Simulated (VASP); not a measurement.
Wanted: the native input for a VASP 6.6.1 run.

- Task: single point
- Functional: LDA
- Potentials or basis: VASP PAW LDA potentials, release 64 (Al, Ga_d, N)
- Cutoff: 600 eV
- k mesh: 8 × 8 × 6
- Occupations: gaussian, width 0.05 eV
- Spin: no spin polarisation
- Dipole correction: no
- Further INCAR settings: ALGO = Normal; EDIFF = 1e-06; NBANDS = 21

The structure of AlGaN2 lies in POSCAR:

```
AlGaN2
1.0
    3.1879902044      0.0000000000      0.0000000000
    0.0000000000      3.1879902044      0.0000000000
    0.0000000000      0.0000000000      4.4901955091
Al Ga N
1 1 2
Direct
    0.5000000000      0.5000000000      0.5000000000
    0.0000000000      0.0000000000      0.0000000000
    0.5000000000      0.0000000000      0.7382648100
    0.0000000000      0.5000000000      0.2617351900
```

This cell differs from its parent crystal: strain +0.015 along x and y, +0.015 along z.

One way to write it, as run:

INCAR

```
PREC     = Accurate       # precision mode
ENCUT    = 600            # plane-wave cutoff, eV
EDIFF    = 1E-6           # SCF threshold, eV
ISMEAR   = 0              # smearing method
SIGMA    = 0.05           # smearing width, eV
LREAL    = F              # projectors in reciprocal space
LASPH    = T              # aspherical terms in the spheres
NELM     = 120            # most SCF steps
ALGO     = Normal         # electronic algorithm
ISIF     = 2              # what is computed and relaxed
LWAVE    = F              # write WAVECAR
LCHARG   = F              # write CHGCAR
GGA      = CA             # functional
NBANDS   = 21             # bands
GGA_COMPAT= F
```

KPOINTS

```
regular mesh
0
Gamma
  8 8 6
```

Potentials or basis: VASP PAW LDA potentials, release 64 (Al, Ga_d, N).

Command:

```bash
$ cat potpaw_LDA.64/Al/POTCAR potpaw_LDA.64/Ga_d/POTCAR potpaw_LDA.64/N/POTCAR > POTCAR
$ mpirun -np 1 vasp_std > vasp.out
```

It gave:

- Pressure: -11.9 GPa
- Largest force: 0.157 eV/Å
- Band gap on the k mesh: 2.54 eV

Caveat: the cell differs from its parent crystal (strain +0.015 along x and y, +0.015 along z); the cell stands under tension.

Run time: 41 s on 1 thread of Intel Xeon 8481C, on a shared host, peak memory 0.2 GiB.
